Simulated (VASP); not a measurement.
Write the native input for VASP 6.6.1 that does the following.

| Quantity | Value |
| --- | --- |
| Task | single point |
| Functional | RPBE |
| Potentials or basis | VASP PAW PBE potentials, release 64 (Re) |
| Cutoff | 520 eV |
| k mesh | 1 × 1 × 1 |
| Occupations | fermi-dirac, width 0.01 eV |
| Spin | collinear spin |
| Starting moments | [3.0] μB |
| Dipole correction | no |
| Further INCAR settings | ALGO = Normal; EDIFF = 1e-06; NBANDS = 14; ISYM = 0 |

The structure of Re lies in POSCAR:

```
Re
1.0
   14.0000000000      0.0000000000      0.0000000000
    0.0000000000     14.4000000000      0.0000000000
    0.0000000000      0.0000000000     14.8000000000
Re
1
Direct
    0.5000000000      0.5000000000      0.5000000000
```

These files were run (other wordings do the same):

INCAR

```
SYSTEM = Re
ALGO = Normal ; EDIFF = 1E-6
ENCUT = 520 ; GGA = RP
GGA_COMPAT = .False. ; ISIF = 2
ISMEAR = -1 ; ISPIN = 2
ISYM = 0 ; LASPH = .True.
LCHARG = .False. ; LMAXMIX = 4
LORBIT = 11 ; LREAL = .False.
LWAVE = .False. ; MAGMOM = 3
NBANDS = 14 ; NELM = 200
PREC = Accurate ; SIGMA = 0.01
```

KPOINTS

```
k-points
0
Gamma
  1 1 1
  0 0 0
```

Potentials or basis: VASP PAW PBE potentials, release 64 (Re).

Launch:

```sh
$ cat potpaw_PBE.64/Re/POTCAR > POTCAR
$ mpirun -np 1 vasp_gam > vasp.out
```

Results of the run:

```
Pressure                                              : 0.0 GPa
Band gap on the k mesh                                : 1.36 eV
Net moment                                            : 5.00 μB per cell
Site moments                                          : Re +4.43 μB
Valence electrons inside the program's atomic spheres : Re 5.14
```

Caveat: the PAW data sets were made with another functional, which shifts forces and pressure a little; spin-orbit coupling is left out, which moves the levels of the heavy elements.

It took 13 min on 1 thread of Intel Xeon 8481C, on a shared host, peak memory 2.8 GiB.
